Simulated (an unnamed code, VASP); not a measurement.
# One calculation of HPbNO4, two programs

File INCAR:

```
SYSTEM = HPbNO4
PREC = Accurate
ENCUT = 600
EDIFF = 1E-6
ISMEAR = -1
SIGMA = 0.05
LREAL = .FALSE.
LASPH = .TRUE.
NELM = 80
ALGO = Normal
ISIF = 3
LWAVE = .FALSE.
LCHARG = .FALSE.
GGA = B5
ALDAX = 1.0
AGGAX = 1.0
AGGAC = 1.0
ALDAC = 0.0
IBRION = 2
NSW = 60
EDIFFG = -0.01
```

The input KPOINTS:

```
regular mesh
0
G
  3 5 3
  0 0 0
```

File POSCAR:

```
HPbNO4
1.0
    6.8587700000      0.0000000000      0.0000000000
    0.0000000000      4.2286500000      0.0000000000
   -3.3910100000      0.0000000000      7.2745900000
H Pb N O
2 2 2 8
Direct
    0.2254900000      0.7500000000      0.5073000000
    0.7745100000      0.2500000000      0.4927000000
    0.3022900000      0.2500000000      0.2849400000
    0.6977100000      0.7500000000      0.7150600000
    0.2148400000      0.7500000000      0.8356700000
    0.7851600000      0.2500000000      0.1643300000
    0.3307800000      0.7500000000      0.4533800000
    0.4090900000      0.7500000000      0.8690100000
    0.1550800000      0.7500000000      0.9653700000
    0.0708300000      0.7500000000      0.6695500000
    0.6692200000      0.2500000000      0.5466100000
    0.5909100000      0.2500000000      0.1309900000
    0.8449200000      0.2500000000      0.0346300000
    0.9291700000      0.2500000000      0.3304500000
```

input.yaml

```yaml
crystal:
  lattice:
    - [6.85877, 0.0, 0.0]
    - [0.0, 4.22865, 0.0]
    - [-3.39101, 0.0, 7.27459]
  atoms:
    - { symbol: H, position: [0.22549, 0.75, 0.5073] }
    - { symbol: H, position: [0.77451, 0.25, 0.4927] }
    - { symbol: Pb, position: [0.30229, 0.25, 0.28494] }
    - { symbol: Pb, position: [0.69771, 0.75, 0.71506] }
    - { symbol: "N", position: [0.21484, 0.75, 0.83567] }
    - { symbol: "N", position: [0.78516, 0.25, 0.16433] }
    - { symbol: O, position: [0.33078, 0.75, 0.45338] }
    - { symbol: O, position: [0.40909, 0.75, 0.86901] }
    - { symbol: O, position: [0.15508, 0.75, 0.96537] }
    - { symbol: O, position: [0.07083, 0.75, 0.66955] }
    - { symbol: O, position: [0.66922, 0.25, 0.54661] }
    - { symbol: O, position: [0.59091, 0.25, 0.13099] }
    - { symbol: O, position: [0.84492, 0.25, 0.03463] }
    - { symbol: O, position: [0.92917, 0.25, 0.33045] }
hamiltonian:
  xc: blyp
  pseudopotentials: { kind: paw }
kpoints:
  mp_grid: { grid: [3, 5, 3] }
scf:
  occupations: { method: fermi_dirac, width: 0.05 }
output:
  forces: true
  stress: true
  eigenvalues: true
relax:
  f_tol: 0.01
  max_steps: 40
  cell: { stress_tol: 0.05 }
```

Alike in both runs: task relaxation of cell and atoms; functional BLYP; k mesh 3 × 5 × 3; occupations fermi-dirac, width 0.05 eV; no spin polarisation.

|  | VASP | unnamed code |
| --- | --- | --- |
| version | VASP 6.6.1 | unnamed code |
| potentials or method | VASP PAW PBE potentials, release 64 (H, Pb_d, N, O) | unnamed-code PAW |
| plane-wave cutoff (eV) | 600 | 420 |
| valence electrons in the cell | 88 | 88 |

|  | VASP | unnamed code | unnamed code less VASP |
| --- | --- | --- | --- |
| gap on the k mesh at the Fermi level, each at its own relaxed structure (eV) | 3.05 | 3.18 | +0.128 |
| relaxed volume (Å³/atom) | 15.62 | 15.75 | +0.123 |
| relaxed length of the cell vector where the two differ most in proportion (Å) | 4.301 | 4.318 | +0.0173 |

VASP's potentials were made for PBE, not for BLYP.

Neither program's run includes spin-orbit coupling. Noted on VASP's run: the standard files for N, O and F lose accuracy on very short bonds. Noted on the unnamed code's run: odd divisions of the mesh miss points on the zone boundary, where band edges often lie, so the gap on the mesh can be too wide; the plane-wave basis is chosen anew once the cell has moved, so the energies of steps on either side of that aren't comparable.

Cost of the runs:

- unnamed code: 32 s of wall time on 8 threads of an Arm Neoverse V2, started by `dft run input.yaml --threads 8 --pin off --max-ram 20480MiB --backend cpu --events-out ev --progress --plain --runs-dir out`.

Each run was timed once on a shared host, so it is rough. The unnamed code's time covers its whole relaxation, of 18 steps. The unnamed code was a development build.
